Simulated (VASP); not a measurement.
# GaAs in VASP: further runs

Runs on GaAs. Level: LDA. Tasks: single point.

Everything below comes from runs of VASP 6.6.1. Logs are shortened: lines on timing, memory, paths and dates and some standing lists are left out, and cuts for length are marked.

**1. The cell of the first run**

The cell holds a slab with vacuum, 2 atoms: a = 3.833 Å, b = 3.833 Å, c = 28.000 Å, α = 90.00°, β = 90.00°, γ = 120.00°.

**2. Single point, LDA**

Contents of INCAR:

```
SYSTEM = GaAs
PREC     = Accurate       ! precision mode
ENCUT    = 400            ! plane-wave cutoff, eV
EDIFF    = 1E-6           ! SCF threshold, eV
ISMEAR   = 0              ! smearing method
SIGMA    = 0.02           ! smearing width, eV
LREAL    = .False.        ! projectors in reciprocal space
LASPH    = .True.         ! aspherical terms in the spheres
NELM     = 120            ! most SCF steps
ALGO     = Normal         ! electronic algorithm
ISIF     = 2              ! what is computed and relaxed
LWAVE    = .False.        ! write WAVECAR
LCHARG   = .False.        ! write CHGCAR
LDIPOL   = .True.       
IDIPOL   = 3            
DIPOL    = 0.5 0.5 0.500
GGA      = CA             ! functional
NBANDS   = 16             ! bands
GGA_COMPAT= .False.      
NELMDL   = -8
```

Contents of KPOINTS:

```
regular mesh
0
Gamma
  12 12 1
  0 0 0
```

Contents of POSCAR:

```
GaAs
1.0
    3.8330000000      0.0000000000      0.0000000000
   -1.9165000000      3.3194753727      0.0000000000
    0.0000000000      0.0000000000     28.0000000000
Ga As
1 1
Direct
    0.3333333333      0.6666666667      0.5153035714
    0.6666666667      0.3333333333      0.4846964286
```

Potentials or basis: VASP PAW LDA potentials, release 64 (Ga_d, As).

Launch:

```bash
$ cat potpaw_LDA.64/Ga_d/POTCAR potpaw_LDA.64/As/POTCAR > POTCAR
$ mpirun -np 1 vasp_std > vasp.out
```

OUTCAR:

```text
SYSTEM = GaAs
   PREC = Accurate
   ENCUT = 400
   EDIFF = 1E-6
   ISMEAR = 0
   LREAL = .False.
   LASPH = .True.
   NELM = 120
   ISIF = 2
   GGA = CA
   NELMDL = -8

 ion  position               nearest neighbor table
   1  0.333  0.667  0.515-   2 2.37   2 2.37   2 2.37
   2  0.667  0.333  0.485-   1 2.37   1 2.37   1 2.37

  LATTYP: Found a hexagonal cell.
 ALAT       =     3.8330000000
 C/A-ratio  =     7.3049830420

  Lattice vectors:

 A1 = (   3.8330000000,   0.0000000000,   0.0000000000)
 A2 = (  -1.9165000000,   3.3194753727,   0.0000000000)
 A3 = (   0.0000000000,   0.0000000000,  28.0000000000)

Analysis of symmetry for initial positions (statically):
=====================================================================
 Subroutine PRICEL returns:
 Original cell was already a primitive cell.

 Routine SETGRP: Setting up the symmetry group for a
 hexagonal supercell.

 Subroutine GETGRP returns: Found  6 space group operations
 (whereof  6 operations were pure point group operations)
 out of a pool of 24 trial point group operations.

The static configuration has the point symmetry C_3v.

Analysis of symmetry for dynamics (positions and initial velocities):
=====================================================================
 Subroutine PRICEL returns:
 Original cell was already a primitive cell.

 Routine SETGRP: Setting up the symmetry group for a
 hexagonal supercell.

 Subroutine GETGRP returns: Found  6 space group operations
 (whereof  6 operations were pure point group operations)
 out of a pool of 24 trial point group operations.

The dynamic configuration has the point symmetry C_3v.

 Subroutine INISYM returns: Found  6 space group operations
 (whereof  6 operations are pure point group operations),
 and found     1 'primitive' translations

----------------------------------------------------------------------------------------

                                     Primitive cell

  volume of cell :     356.2594

  direct lattice vectors                    reciprocal lattice vectors
     3.833000000  0.000000000  0.000000000     0.260892252  0.150626212  0.000000000
    -1.916500000  3.319475373  0.000000000     0.000000000  0.301252423  0.000000000
     0.000000000  0.000000000 28.000000000     0.000000000  0.000000000  0.035714286

  length of vectors
     3.833000000  3.833000000 28.000000000     0.301252423  0.301252423  0.035714286

[... 79 lines left out ...]
   NFREE  =      0    steps in history (QN), initial steepest desc. (CG)
   ISIF   =      2    stress and relaxation
   ISYM   =      2    0-nonsym 1-usesym 2-fastsym
   POTIM  = 0.5000    time-step for ionic-motion
   TEBEG  =    0.0;   TEEND  =   0.0 temperature during run
   PSTRESS=    0.0 pullay stress
   NELECT =      18.0000    total number of electrons
   NUPDOWN=      -1.0000    fix difference up-down
   EMIN   =  10.00;   EMAX   =-10.00  energy-range for DOS
   EFERMI =   0.00;   METHOD = LEGACY
   ISMEAR =     0;   SIGMA  =   0.02  broadening in eV -4-tet -1-fermi 0-gaus
   EFERMI_NEDOS =   21; number of points for ismear=-14 and -15
   IALGO  =     38    algorithm
   IMIX   =      4    mixing-type and parameters
     AMIX     =   0.40;   BMIX     =  1.00
     AMIX_MAG =   1.60;   BMIX_MAG =  1.00
  volume/ion in A,a.u.               =     178.13      1202.08
  Fermi-wavevector in a.u.,A,eV,Ry     =   0.605216  1.143692  4.983625  0.366286
  Thomas-Fermi vector in A             =   1.658857
   LORBIT       =      0    0 simple, 1 ext, 2 COOP (PROOUT), +10 PAW based schemes
   GGA     = CA    functional components
   LHFCALC =     F    Hartree Fock is set to
   AEXX    =    0.0000 exact exchange contribution
   IVDW    =     0    specifies the selected vdW correction
   LEPSILON=     F    determine dielectric tensor
   LRPA    =     F    only Hartree local field effects (RPA)
 non-spin polarized calculation
 Gauss-broadening in eV      SIGMA  =   0.02
  energy-cutoff  :      400.00
  volume of cell :      356.26
 maximum number of plane-waves:      6523
 NGX is ok and might be reduce to    28
   NGX = 13   NGY = 13   NGZ = 91

 dipolmoment           0.000000      0.000000      0.000005 electrons x Angstroem

 number of electron      18.0000004 magnetization

 dipolmoment           0.000000      0.000000     -0.074901 electrons x Angstroem

 Free energy of the ion-electron system (eV)
  ---------------------------------------------------
  ext. energy  EPLUGINS =         0.00000000
  ---------------------------------------------------
  free energy    TOTEN  =        -8.38754609 eV

  energy without entropy =       -8.38754609  energy(sigma->0) =       -8.38754609

 E-fermi :  -3.2993     XC(G=0):  -1.7305

 val. band max:       -3.4308168852   @ k =   0.0000   0.0000   0.0000
 cond. band min:      -2.7646947807   @ k =   0.5000   0.0000   0.0000
 fundamental gap:      0.6661221045
 Fermi energy:        -3.2992595207

 k-point     1 :       0.0000    0.0000    0.0000
  band No.  band energies     occupation
      1     -18.4338      2.00000
      2     -18.3573      2.00000
      3     -18.3573      2.00000
      4     -18.2671      2.00000
      5     -18.2671      2.00000
      6     -15.4389      2.00000
[... 338 lines left out ...]
      3     -18.3607      2.00000
      4     -18.2738      2.00000
      5     -18.2370      2.00000
      6     -13.3309      2.00000
[... 8 lines left out ...]
     15       4.0570      0.00000
     16       4.9678      0.00000

------------------------ aborting loop because EDIFF is reached ----------------------------------------

 vacuum level on the upper side and lower side of the slab       (xc-potential included)        -0.528         0.515

  FORCE on cell =-STRESS in cart. coord.  units (eV):
  Direction    XX          YY          ZZ          XY          YZ          ZX
  --------------------------------------------------------------------------------------
  -------------------------------------------------------------------------------------
  Total        0.9248905      0.9248905     -0.8872125      0.0000000      0.0000000      0.0000000
  in kB        4.1594373      4.1594373     -3.9899909      0.0000000      0.0000000      0.0000000
  external PRESSURE =       1.4429612 kB  Pullay stress =       0.0000000 kB

 VOLUME and BASIS-vectors are now :
 -----------------------------------------------------------------------------
  energy-cutoff  :      400.00
  volume of cell :      356.26
      direct lattice vectors                 reciprocal lattice vectors
     3.833000000  0.000000000  0.000000000     0.260892252  0.150626212  0.000000000
    -1.916500000  3.319475373  0.000000000     0.000000000  0.301252423  0.000000000
     0.000000000  0.000000000 28.000000000     0.000000000  0.000000000  0.035714286

 POSITION                                       TOTAL-FORCE (eV/Angst)
 -----------------------------------------------------------------------------------
     -0.00000      2.21298     14.42850         0.000000     -0.000000     -0.968057
      1.91650      1.10649     13.57150        -0.000000      0.000000      0.968057
 -----------------------------------------------------------------------------------
    total drift:                                0.000001     -0.000001      0.001059

  FREE ENERGIE OF THE ION-ELECTRON SYSTEM (eV)
  ---------------------------------------------------
  free  energy   TOTEN  =        -8.3875460923 eV

  energy  without entropy=       -8.3875460923  energy(sigma->0) =       -8.38754609

 vacuum level on the upper side and lower side of the slab         0.505         1.571
```

Run time: 1.8 min. Hardware: 1 thread of Intel Xeon (Emerald Rapids), shared host; peak memory 0.33 GiB.

Results:

```
Free energy            : -8.3875 eV
Largest force          : 0.968 eV/Å
Band gap on the k mesh : 0.67 eV (least direct gap 1.32 eV)
```

Forces on the atoms (eV/Å):
```
Ga   0.000  0.000 -0.968
As   0.000  0.000  0.968
```

Levels at points of the mesh, in eV from the valence-band top:
| k point | band 5 | band 6 | band 7 | band 8 | band 9 | band 10 | band 11 | band 12 | band 13 | band 14 |
| --- | --- | --- | --- | --- | --- | --- | --- | --- | --- | --- |
| (0.00, 0.00, 0.00) | -14.84 | -12.01 | -3.88 | 0.00 | 0.00 | 1.32 | 2.48 | 4.00 | 4.39 | 4.87 |
| (0.50, 0.00, 0.00) | -14.79 | -10.24 | -6.50 | -1.64 | -1.56 | 0.67 | 2.57 | 5.16 | 6.42 | 7.26 |

Caveat: semilocal functionals underestimate gaps, and a narrow one can read as zero.

**3. Single point, LDA**

This run uses another cell than the first one.

Contents of INCAR:

```
SYSTEM = GaAs
PREC = Accurate
ENCUT = 400
EDIFF = 1E-6
ISMEAR = 0
SIGMA = 0.02
LREAL = .False.
LASPH = .True.
NELM = 120
ALGO = Normal
ISIF = 2
LWAVE = .False.
LCHARG = .False.
LDIPOL = .True.
IDIPOL = 3
DIPOL = 0.5 0.5 0.500
GGA = CA
NBANDS = 16
GGA_COMPAT = .False.
NELMDL = -8
```

Contents of KPOINTS:

```
Automatic mesh
0
Gamma
  12 12 1
  0 0 0
```

Contents of POSCAR:

```
GaAs
1.0
    3.9600000000      0.0000000000      0.0000000000
   -1.9800000000      3.4294605990      0.0000000000
    0.0000000000      0.0000000000     28.0000000000
Ga As
1 1
Direct
    0.3333333333      0.6666666667      0.5153035714
    0.6666666667      0.3333333333      0.4846964286
```

Potentials or basis: VASP PAW LDA potentials, release 64 (Ga_d, As).

Launch:

```bash
$ cat potpaw_LDA.64/Ga_d/POTCAR potpaw_LDA.64/As/POTCAR > POTCAR
$ mpirun -np 1 vasp_std > vasp.out
```

OUTCAR:

```text
SYSTEM = GaAs
   PREC = Accurate
   ENCUT = 400
   EDIFF = 1E-6
   ISMEAR = 0
   LREAL = .False.
   LASPH = .True.
   NELM = 120
   ISIF = 2
   GGA = CA
   NELMDL = -8

 ion  position               nearest neighbor table
   1  0.333  0.667  0.515-   2 2.44   2 2.44   2 2.44
   2  0.667  0.333  0.485-   1 2.44   1 2.44   1 2.44

  LATTYP: Found a hexagonal cell.
 ALAT       =     3.9600000000
 C/A-ratio  =     7.0707070707

  Lattice vectors:

[... 547 lines left out ...]
 vacuum level on the upper side and lower side of the slab       (xc-potential included)        -0.505         0.492

  FORCE on cell =-STRESS in cart. coord.  units (eV):
  Direction    XX          YY          ZZ          XY          YZ          ZX
  --------------------------------------------------------------------------------------
  -------------------------------------------------------------------------------------
  Total       -1.0837963     -1.0837963     -1.0956032     -0.0000000      0.0000000      0.0000000
  in kB       -4.5664554     -4.5664554     -4.6162022     -0.0000000      0.0000000      0.0000000
  external PRESSURE =      -4.5830377 kB  Pullay stress =       0.0000000 kB

 VOLUME and BASIS-vectors are now :
 -----------------------------------------------------------------------------
  energy-cutoff  :      400.00
  volume of cell :      380.26
      direct lattice vectors                 reciprocal lattice vectors
     3.960000000  0.000000000  0.000000000     0.252525253  0.145795523  0.000000000
    -1.980000000  3.429460599  0.000000000     0.000000000  0.291591045  0.000000000
     0.000000000  0.000000000 28.000000000     0.000000000  0.000000000  0.035714286

 POSITION                                       TOTAL-FORCE (eV/Angst)
 -----------------------------------------------------------------------------------
     -0.00000      2.28631     14.42850        -0.000000     -0.000000     -1.210954
      1.98000      1.14315     13.57150         0.000000      0.000000      1.210954
 -----------------------------------------------------------------------------------
    total drift:                               -0.000000      0.000000      0.001178

  FREE ENERGIE OF THE ION-ELECTRON SYSTEM (eV)
  ---------------------------------------------------
  free  energy   TOTEN  =        -8.3837868674 eV

  energy  without entropy=       -8.3837868674  energy(sigma->0) =       -8.38378687

 vacuum level on the upper side and lower side of the slab         0.475         1.494
```

stdout:

```text
POSCAR found type information on POSCAR GaAs
 POSCAR found :  2 types and       2 ions
 scaLAPACK will be used
 LDA part: xc-table for (Slater(with rela. corr.)+CA(PZ))
 , standard interpolation
 POSCAR, INCAR and KPOINTS ok, starting setup
 FFT: planning ... GRIDC
 FFT: planning ... GRID_SOFT
 FFT: planning ... GRID
 WAVECAR not read
 entering main loop
```

Run time: 2.4 min. Hardware: 1 thread of Intel Xeon (Emerald Rapids), shared host; peak memory 0.33 GiB.

What came out:

* Free energy: -8.3838 eV
* Largest force: 1.211 eV/Å
* Band gap on the k mesh: 0.85 eV (least direct gap 1.27 eV)

Forces in eV/Å, atoms in the order of the input:
```
Ga   0.000  0.000 -1.211
As   0.000  0.000  1.211
```

Levels at points of the mesh, in eV from the valence-band top:
```tsv
k point	band 5	band 6	band 7	band 8	band 9	band 10	band 11	band 12	band 13	band 14
(0.00, 0.00, 0.00)	-14.64	-11.45	-3.54	0.00	0.00	1.27	2.40	4.29	4.68	4.89
(0.50, 0.00, 0.00)	-14.61	-9.95	-6.09	-1.45	-1.28	0.85	2.58	5.31	6.57	7.10
```

**4. Single point, LDA**

This run uses another cell than the first one.

Contents of INCAR:

```
SYSTEM = GaAs
  PREC = Accurate
  ENCUT = 400
  EDIFF = 1E-6
  ISMEAR = 0
  SIGMA = 0.02
  LREAL = .False.
  LASPH = .True.
  NELM = 120
  ALGO = Normal
  ISIF = 2
  LWAVE = .False.
  LCHARG = .True.
  LDIPOL = .True.
  IDIPOL = 3
  DIPOL = 0.5 0.5 0.500
  GGA = CA
  LELF = .True.
  LVHAR = .True.
  LVACPOTAV = .True.
  NBANDS = 16
  GGA_COMPAT = .False.
  NELMDL = -8
```

Contents of KPOINTS:

```
regular mesh
0
Gamma
  12 12 1
  0 0 0
```

Contents of POSCAR:

```
GaAs
1.0
    3.9600000000      0.0000000000      0.0000000000
   -1.9800000000      3.4294605990      0.0000000000
    0.0000000000      0.0000000000     28.0000000000
Ga As
1 1
Direct
    0.3333333333      0.6666666667      0.5076607143
    0.6666666667      0.3333333333      0.4923392857
```

Launch:

```bash
$ cat potpaw_LDA.64/Ga_d/POTCAR potpaw_LDA.64/As/POTCAR > POTCAR
$ mpirun -np 1 vasp_std > vasp.out
```

It took 2.9 min on 1 thread of Intel Xeon 8481C, shared host; peak memory 0.34 GiB.

Results (log left out):

- Free energy: -8.5445 eV
- Largest force: 0.211 eV/Å
- Band gap on the k mesh: 1.02 eV (least direct gap 1.39 eV)

Forces on the atoms (eV/Å):
```
Ga   0.000  0.000  0.211
As   0.000  0.000 -0.211
```

Levels at points of the mesh, in eV from the valence-band top:
| k point | band 5 | band 6 | band 7 | band 8 | band 9 | band 10 | band 11 | band 12 | band 13 | band 14 |
| --- | --- | --- | --- | --- | --- | --- | --- | --- | --- | --- |
| (0.00, 0.00, 0.00) | -14.67 | -11.61 | -2.49 | -0.37 | -0.37 | 1.02 | 3.69 | 4.92 | 4.92 | 5.17 |
| (0.50, 0.00, 0.00) | -14.65 | -10.05 | -6.40 | -1.92 | -0.51 | 1.81 | 2.41 | 6.64 | 7.27 | 8.00 |

**5. Single point, LDA**

Contents of INCAR:

```
ALGO = Normal
DIPOL = 0.5 0.5 0.500
EDIFF = 1E-6
ENCUT = 400
GGA_COMPAT = F
IDIPOL = 3
ISIF = 2
ISMEAR = 0
LASPH = T
LCHARG = F
LDIPOL = T
LREAL = F
LWAVE = F
NBANDS = 16
NELM = 120
NELMDL = -8
PREC = Accurate
SIGMA = 0.02
```

Contents of KPOINTS:

```
k-points
0
Gamma
  12 12 1
```

Contents of POSCAR:

```
GaAs
1.0
    3.8330000000      0.0000000000      0.0000000000
   -1.9165000000      3.3194753727      0.0000000000
    0.0000000000      0.0000000000     28.0000000000
Ga As
1 1
Direct
    0.3333333333      0.6666666667      0.5101964286
    0.6666666667      0.3333333333      0.4898035714
```

Launch:

```bash
$ cat potpaw_LDA.64/Ga_d/POTCAR potpaw_LDA.64/As/POTCAR > POTCAR
$ mpirun -np 1 vasp_std > vasp.out
```

Wall time 2.9 min (1 thread of AMD EPYC (Zen 3), shared host); peak memory 0.29 GiB.

The run converged. Its results:

* Free energy: -8.4816 eV
* Largest force: 0.193 eV/Å
* Band gap on the k mesh: 1.71 eV (least direct gap 1.85 eV)

Forces in eV/Å, atoms in the order of the input:
```
Ga   0.000  0.000  0.193
As   0.000  0.000 -0.193
```

Levels at points of the mesh, in eV from the valence-band top:
```tsv
k point	band 6	band 7	band 8	band 9	band 10	band 11	band 12	band 13
(0.00, 0.00, 0.00)	-11.85	-2.89	0.00	0.00	1.90	3.34	4.93	5.22
(0.50, 0.00, 0.00)	-10.04	-6.47	-1.72	-0.72	1.72	2.72	6.41	7.27
```

**6. The runs side by side**

```tsv
cell	gap on the mesh (eV)	largest force (eV/Å)
a = 3.833, b = 3.833, c = 28.000 Å, angles 90.0, 90.0, 120.0°, 2 atoms, atomic positions A	0.67	0.97
a = 3.960, b = 3.960, c = 28.000 Å, angles 90.0, 90.0, 120.0°, 2 atoms, atomic positions A	0.85	1.21
a = 3.960, b = 3.960, c = 28.000 Å, angles 90.0, 90.0, 120.0°, 2 atoms, atomic positions B	1.02	0.21
a = 3.833, b = 3.833, c = 28.000 Å, angles 90.0, 90.0, 120.0°, 2 atoms, atomic positions C	1.71	0.19
```

Alike in all rows: task single point; level LDA; potentials or basis VASP PAW LDA potentials, release 64 (Ga_d, As); no spin polarisation; k mesh 12 × 12 × 1; cutoff (eV) 400; smearing gaussian 0.02 eV.

Caveats: semilocal functionals underestimate gaps, and a narrow one can read as zero (at least some runs).

Absolute energies hang on the potentials; compare differences alone.
